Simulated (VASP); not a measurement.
# Ba3SbP (Pm-3m) in VASP: single point with PBE

Aim: the single point of Ba3SbP with PBE.

Everything below comes from runs of VASP 6.6.1. Logs are shortened: lines on timing, memory, paths and dates and some standing lists are left out, and cuts for length are marked.

## Step 1: The cell of the first run

It takes space group Pm-3m (No. 221, cubic). Conventional cell: a = 6.113 Å, b = 6.113 Å, c = 6.113 Å, α = 90.00°, β = 90.00°, γ = 90.00°. Within 4.0 Å of Ba (site symmetry 4/mmm) lie 2 P at 3.06 Å. Sb (site symmetry m-3m) has 12 Ba at 4.32 Å and 8 P at 5.29 Å within 5.7 Å. Within 4.0 Å of P (site symmetry m-3m) lie 6 Ba at 3.06 Å.

## Step 2: Single point, PBE

Contents of INCAR:

```
PREC = Accurate ; ENCUT = 500
EDIFF = 1E-6 ; ISMEAR = 0
SIGMA = 0.01 ; LREAL = F
LASPH = T ; NELM = 120
ALGO = Normal ; ISIF = 2
LWAVE = F ; LCHARG = F
GGA = PE ; NBANDS = 28
GGA_COMPAT = F
```

Contents of KPOINTS:

```
Automatic mesh
0
Gamma
  3 3 3
```

Contents of POSCAR:

```
Ba3SbP
1.0
    6.1131770000      0.0000000000      0.0000000000
    0.0000000000      6.1131770000      0.0000000000
    0.0000000000      0.0000000000      6.1131770000
Ba Sb P
3 1 1
Direct
    0.0000000000      0.5000000000      0.5000000000
    0.5000000000      0.0000000000      0.5000000000
    0.5000000000      0.5000000000      0.0000000000
    0.0000000000      0.0000000000      0.0000000000
    0.5000000000      0.5000000000      0.5000000000
```

Potentials or basis: VASP PAW PBE potentials, release 64 (Ba_sv, Sb, P).

On the command line:

```console
$ cat potpaw_PBE.64/Ba_sv/POTCAR potpaw_PBE.64/Sb/POTCAR potpaw_PBE.64/P/POTCAR > POTCAR
$ mpirun -np 1 vasp_std > vasp.out
```

OUTCAR:

```text
PREC = Accurate
   ENCUT = 500
   EDIFF = 1E-6
   ISMEAR = 0
   LREAL = F
   LASPH = T
   NELM = 120
   ISIF = 2
   GGA = PE

 ion  position               nearest neighbor table
   1  0.000  0.500  0.500-   5 3.06   5 3.06   2 4.32   3 4.32   2 4.32   2 4.32   3 4.32   3 4.32
                             3 4.32   2 4.32
   2  0.500  0.000  0.500-   5 3.06   5 3.06   1 4.32   3 4.32   1 4.32   3 4.32   3 4.32   3 4.32
                             1 4.32   1 4.32
   3  0.500  0.500  0.000-   5 3.06   5 3.06   1 4.32   1 4.32   2 4.32   2 4.32   2 4.32   2 4.32
                             1 4.32   1 4.32
   4  0.000  0.000  0.000-
   5  0.500  0.500  0.500-   1 3.06   2 3.06   3 3.06   3 3.06   2 3.06   1 3.06

  LATTYP: Found a simple cubic cell.
 ALAT       =     6.1131770000

  Lattice vectors:

 A1 = (   6.1131770000,   0.0000000000,   0.0000000000)
 A2 = (   0.0000000000,   6.1131770000,   0.0000000000)
 A3 = (   0.0000000000,   0.0000000000,   6.1131770000)

Analysis of symmetry for initial positions (statically):
=====================================================================
 Subroutine PRICEL returns:
 Original cell was already a primitive cell.

 Routine SETGRP: Setting up the symmetry group for a
 simple cubic supercell.

 Subroutine GETGRP returns: Found 48 space group operations
 (whereof 48 operations were pure point group operations)
 out of a pool of 48 trial point group operations.

The static configuration has the point symmetry O_h .

Analysis of symmetry for dynamics (positions and initial velocities):
=====================================================================
 Subroutine PRICEL returns:
 Original cell was already a primitive cell.

 Routine SETGRP: Setting up the symmetry group for a
 simple cubic supercell.

 Subroutine GETGRP returns: Found 48 space group operations
 (whereof 48 operations were pure point group operations)
 out of a pool of 48 trial point group operations.

The dynamic configuration has the point symmetry O_h .

 Subroutine INISYM returns: Found 48 space group operations
 (whereof 48 operations are pure point group operations),
 and found     1 'primitive' translations

----------------------------------------------------------------------------------------

                                     Primitive cell

  volume of cell :     228.4551

  direct lattice vectors                    reciprocal lattice vectors
     6.113177000  0.000000000  0.000000000     0.163581064  0.000000000  0.000000000
     0.000000000  6.113177000  0.000000000     0.000000000  0.163581064  0.000000000
     0.000000000  0.000000000  6.113177000     0.000000000  0.000000000  0.163581064

  length of vectors
     6.113177000  6.113177000  6.113177000     0.163581064  0.163581064  0.163581064

  position of ions in fractional coordinates (direct lattice)
     0.000000000  0.500000000  0.500000000
     0.500000000  0.000000000  0.500000000
     0.500000000  0.500000000  0.000000000
     0.000000000  0.000000000  0.000000000
     0.500000000  0.500000000  0.500000000

  ion indices of the primitive-cell ions
   primitive index   ion index
                 1           1
                 2           2
                 3           3
                 4           4
                 5           5

----------------------------------------------------------------------------------------

 KPOINTS: Automatic mesh

Automatic generation of k-mesh.
 Grid dimensions read from file:
 generate k-points for:    3    3    3

 Generating k-lattice:

  Cartesian coordinates                     Fractional coordinates (reciprocal lattice)
     0.054527021  0.000000000  0.000000000     0.333333333  0.000000000  0.000000000
     0.000000000  0.054527021  0.000000000     0.000000000  0.333333333  0.000000000
     0.000000000  0.000000000  0.054527021     0.000000000  0.000000000  0.333333333

  Length of vectors
     0.054527021  0.054527021  0.054527021

  Shift w.r.t. Gamma in fractional coordinates (k-lattice)
     0.000000000  0.000000000  0.000000000

 Subroutine IBZKPT returns following result:
 ===========================================

 Found      4 irreducible k-points:

 Following reciprocal coordinates:
            Coordinates               Weight
  0.000000  0.000000  0.000000      1.000000
  0.333333  0.000000  0.000000      6.000000
  0.333333  0.333333  0.000000     12.000000
  0.333333  0.333333  0.333333      8.000000
   k-points           NKPTS =      4   k-points in BZ     NKDIM =      4   number of bands    NBANDS=     28
   number of dos      NEDOS =    301   number of ions     NIONS =      5
   total plane-waves  NPLWV = 110592
   dimension x,y,z NGX =    48 NGY =   48 NGZ =   48
   dimension x,y,z NGXF=    96 NGYF=   96 NGZF=   96
   ions per type =               3   1   1
   NGX,Y,Z   is equivalent  to a cutoff of  13.05, 13.05, 13.05 a.u.
   NGXF,Y,Z  is equivalent  to a cutoff of  26.11, 26.11, 26.11 a.u.
 SYSTEM =  unknown system
   PREC   = accura    normal or accurate (medium, high low for compatibility)
   ISTART =      0    job   : 0-new  1-cont  2-samecut
   ICHARG =      2    charge: 1-file 2-atom 10-const
   ISPIN  =      1    spin polarized calculation?
   LNONCOLLINEAR =      F non collinear calculations
   LSORBIT =      F    spin-orbit coupling
   LASPH  =      T    aspherical Exc in radial PAW
   ENCUT  =  500.0 eV  36.75 Ry    6.06 a.u.  11.15 11.15 11.15*2*pi/ulx,y,z
   NELM   =    120;   NELMIN=  2; NELMDL= -5     # of ELM steps
   EDIFF  = 0.1E-05   stopping-criterion for ELM
   LREAL  =      F    real-space projection
   EDIFFG = 0.1E-04   stopping-criterion for IOM
   NSW    =      0    number of steps for IOM
   IBRION =     -1    ionic relax: 0-MD 1-quasi-New 2-CG
   NFREE  =      0    steps in history (QN), initial steepest desc. (CG)
   ISIF   =      2    stress and relaxation
   ISYM   =      2    0-nonsym 1-usesym 2-fastsym
   POTIM  = 0.5000    time-step for ionic-motion
   TEBEG  =    0.0;   TEEND  =   0.0 temperature during run
   PSTRESS=    0.0 pullay stress
   NELECT =      40.0000    total number of electrons
   NUPDOWN=      -1.0000    fix difference up-down
   EMIN   =  10.00;   EMAX   =-10.00  energy-range for DOS
   EFERMI =   0.00;   METHOD = LEGACY
   ISMEAR =     0;   SIGMA  =   0.01  broadening in eV -4-tet -1-fermi 0-gaus
   EFERMI_NEDOS =   21; number of points for ismear=-14 and -15
   IALGO  =     38    algorithm
   IMIX   =      4    mixing-type and parameters
     AMIX     =   0.40;   BMIX     =  1.00
     AMIX_MAG =   1.60;   BMIX_MAG =  1.00
  volume/ion in A,a.u.               =      45.69       308.34
  Fermi-wavevector in a.u.,A,eV,Ry     =   0.915857  1.730720 11.412496  0.838795
  Thomas-Fermi vector in A             =   2.040647
   LORBIT       =      0    0 simple, 1 ext, 2 COOP (PROOUT), +10 PAW based schemes
   GGA     = PE    functional components
   LHFCALC =     F    Hartree Fock is set to
   AEXX    =    0.0000 exact exchange contribution
   IVDW    =     0    specifies the selected vdW correction
   LEPSILON=     F    determine dielectric tensor
   LRPA    =     F    only Hartree local field effects (RPA)
 non-spin polarized calculation
 Gauss-broadening in eV      SIGMA  =   0.01
  energy-cutoff  :      500.00
  volume of cell :      228.46
 maximum number of plane-waves:      5824
 NGX is ok and might be reduce to    48

 number of electron      39.9999993 magnetization

 Free energy of the ion-electron system (eV)
  ---------------------------------------------------
  ext. energy  EPLUGINS =         0.00000000
  ---------------------------------------------------
  free energy    TOTEN  =       -19.39331249 eV

  energy without entropy =      -19.39331249  energy(sigma->0) =      -19.39331249

 E-fermi :   2.3515     XC(G=0):  -7.8700

 val. band max:        2.2602579678   @ k =   0.0000   0.0000   0.0000
 cond. band min:       2.5351147607   @ k =   0.0000   0.0000   0.0000
 fundamental gap:      0.2748567929
 Fermi energy:         2.3514532170

 k-point     1 :       0.0000    0.0000    0.0000
  band No.  band energies     occupation
      1     -26.0206      2.00000
      2     -25.9540      2.00000
      3     -25.9540      2.00000
      4     -11.4628      2.00000
      5     -11.4628      2.00000
      6     -11.4628      2.00000
[... 20 lines left out ...]
     27       5.4414      0.00000
     28       5.4417      0.00000

 k-point     2 :       0.3333    0.0000    0.0000
  band No.  band energies     occupation
      1     -26.0065      2.00000
      2     -25.9678      2.00000
      3     -25.9539      2.00000
      4     -11.4053      2.00000
      5     -11.4053      2.00000
      6     -11.4026      2.00000
[... 20 lines left out ...]
     27       4.8656      0.00000
     28       6.0050      0.00000

 k-point     3 :       0.3333    0.3333    0.0000
  band No.  band energies     occupation
      1     -25.9947      2.00000
      2     -25.9702      2.00000
      3     -25.9627      2.00000
      4     -11.5668      2.00000
      5     -11.3831      2.00000
      6     -11.3402      2.00000
[... 20 lines left out ...]
     27       5.2436      0.00000
     28       5.3890      0.00000

 k-point     4 :       0.3333    0.3333    0.3333
  band No.  band energies     occupation
      1     -25.9868      2.00000
      2     -25.9700      2.00000
      3     -25.9700      2.00000
      4     -11.7719      2.00000
      5     -11.3930      2.00000
      6     -11.3848      2.00000
[... 20 lines left out ...]
     27       5.0810      0.00000
     28       5.5819      0.00000

------------------------ aborting loop because EDIFF is reached ----------------------------------------

  FORCE on cell =-STRESS in cart. coord.  units (eV):
  Direction    XX          YY          ZZ          XY          YZ          ZX
  --------------------------------------------------------------------------------------
  -------------------------------------------------------------------------------------
  Total       -0.0070980     -0.0070980     -0.0070980     -0.0000000     -0.0000000      0.0000000
  in kB       -0.0497787     -0.0497787     -0.0497787     -0.0000000     -0.0000000      0.0000000
  external PRESSURE =      -0.0497787 kB  Pullay stress =       0.0000000 kB

 VOLUME and BASIS-vectors are now :
 -----------------------------------------------------------------------------
  energy-cutoff  :      500.00
  volume of cell :      228.46
      direct lattice vectors                 reciprocal lattice vectors
     6.113177000  0.000000000  0.000000000     0.163581064  0.000000000  0.000000000
     0.000000000  6.113177000  0.000000000     0.000000000  0.163581064  0.000000000
     0.000000000  0.000000000  6.113177000     0.000000000  0.000000000  0.163581064

 POSITION                                       TOTAL-FORCE (eV/Angst)
 -----------------------------------------------------------------------------------
      0.00000      3.05659      3.05659         0.000000      0.000000      0.000000
      3.05659      0.00000      3.05659         0.000000      0.000000      0.000000
      3.05659      3.05659      0.00000         0.000000      0.000000      0.000000
      0.00000      0.00000      0.00000         0.000000      0.000000      0.000000
      3.05659      3.05659      3.05659         0.000000      0.000000      0.000000
 -----------------------------------------------------------------------------------
    total drift:                                0.000000     -0.000000     -0.000000

  FREE ENERGIE OF THE ION-ELECTRON SYSTEM (eV)
  ---------------------------------------------------
  free  energy   TOTEN  =       -19.3933124929 eV

  energy  without entropy=      -19.3933124929  energy(sigma->0) =      -19.39331249
```

Wall time 31 s (1 thread of Intel Xeon 8481C, shared host); peak memory 0.32 GiB.

Results:

```
Free energy            : -19.3933 eV
Pressure               : 0.0 GPa
Band gap on the k mesh : 0.27 eV
```

Levels at points of the mesh, in eV from the valence-band top:
```csv
k point,band 16,band 17,band 18,band 19,band 20,band 21,band 22,band 23,band 24,band 25
"(0.00, 0.00, 0.00)",-0.56,-0.56,0.00,0.00,0.00,0.27,0.48,0.48,0.57,0.57
```

Caveat: semilocal functionals underestimate gaps, and a narrow one can read as zero; spin-orbit coupling is left out, which moves the levels of the heavy elements; an odd mesh through Γ misses points on the zone boundary, where band edges can lie.
